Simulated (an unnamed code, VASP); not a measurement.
**Ta2N in VASP and in the unnamed code**

The input INCAR:

```
  ALGO = Normal
  EDIFF = 1E-6
  ENCUT = 700
  GGA = PE
  GGA_COMPAT = False
  ISIF = 2
  ISMEAR = -5
  IVDW = 12
  LASPH = True
  LCHARG = False
  LDAU = True
  LDAUJ = 0 0
  LDAUL = 2 -1
  LDAUPRINT = 1
  LDAUTYPE = 2
  LDAUU = 2 0
  LMAXMIX = 4
  LREAL = False
  LWAVE = False
  NBANDS = 22
  NELM = 200
  PREC = Accurate
  SIGMA = 0.1
```

File KPOINTS:

```
k-points
0
Gamma
  8 8 4
```

Contents of POSCAR:

```
Ta2N
1.0
    3.1128615060      0.0000000000      0.0000000000
   -1.5564307530      2.6958171426      0.0000000000
    0.0000000000      0.0000000000      4.8698410000
Ta N
2 1
Direct
    0.3215630000      0.6589530000      0.2667060000
    0.6615980000      0.3327620000      0.7443190000
    0.0003230000      0.0052880000      0.0034860000
```

input.yaml

```yaml
crystal:
  lattice:
    - [3.112861506, 0.0, 0.0]
    - [-1.556430753, 2.6958171426, 0.0]
    - [0.0, 0.0, 4.869841]
  atoms:
    - { symbol: Ta, position: [0.321563, 0.658953, 0.266706] }
    - { symbol: Ta, position: [0.661598, 0.332762, 0.744319] }
    - { symbol: "N", position: [0.000323, 0.005288, 0.003486] }
hamiltonian:
  xc: pbe
  pseudopotentials: { kind: nc, accuracy: standard }
  dispersion: d3bj
  hubbard: { sites: [{ species: Ta, l: d, u_eff: 2.0 }] }
kpoints:
  mp_grid: { grid: [8, 8, 4] }
scf:
  occupations: { method: tetrahedron }
output:
  forces: true
  stress: true
```

Change from the starting cell: atoms moved at random, drawn with an rms of 0.05 Å.

Alike in both runs: task single point; functional PBE; dispersion D3(BJ); k mesh 8 × 8 × 4; occupations tetrahedron; no spin polarisation; Hubbard terms Ta d U = 2.0 eV.

```csv
,VASP,unnamed code
version,VASP 6.6.1,unnamed code
potentials or method,"VASP PAW PBE potentials, release 64 (Ta_sv_GW, N)",PseudoDojo standard (PBE files)
plane-wave cutoff (eV),700,1143
valence electrons in the cell,31,31
```

```csv
,VASP,unnamed code,unnamed code less VASP
gap on the k mesh at the Fermi level (eV),none,none,-
pressure (GPa),-3.1,-7.3,-4.24
"traceless stress, the component that is largest in VASP (GPa)",2.38,2.25,-0.127
rms of the force components (eV/Å),0.335,0.367,+0.0322
```

The programs project onto different local orbitals, so the same U acts differently, and such runs can settle in different states. Atom by atom the forces differ by 0.045 eV/Å (rms over components). A gap of «none» marks a metal or a gap that the smearing closes.

Spin-orbit coupling is off throughout.

How long it took:

|  | VASP | unnamed code |
| --- | --- | --- |
| wall time | not given | 35 s |
| run on | 1 core | 2 threads |
| processor | Intel Xeon Platinum 8375C (Ice Lake) | AMD EPYC 7571 |
| launch command | `mpirun -np 1 vasp_std > vasp.out` | `dft run input.yaml --threads 2 --pin off --max-ram 5120MiB --backend cpu --events-out ev --progress --plain --runs-dir out` |

Each time is that of a single run on a host shared with other jobs, which can slow it. A run may also have computed things that aren't shown. The unnamed code was a development build.
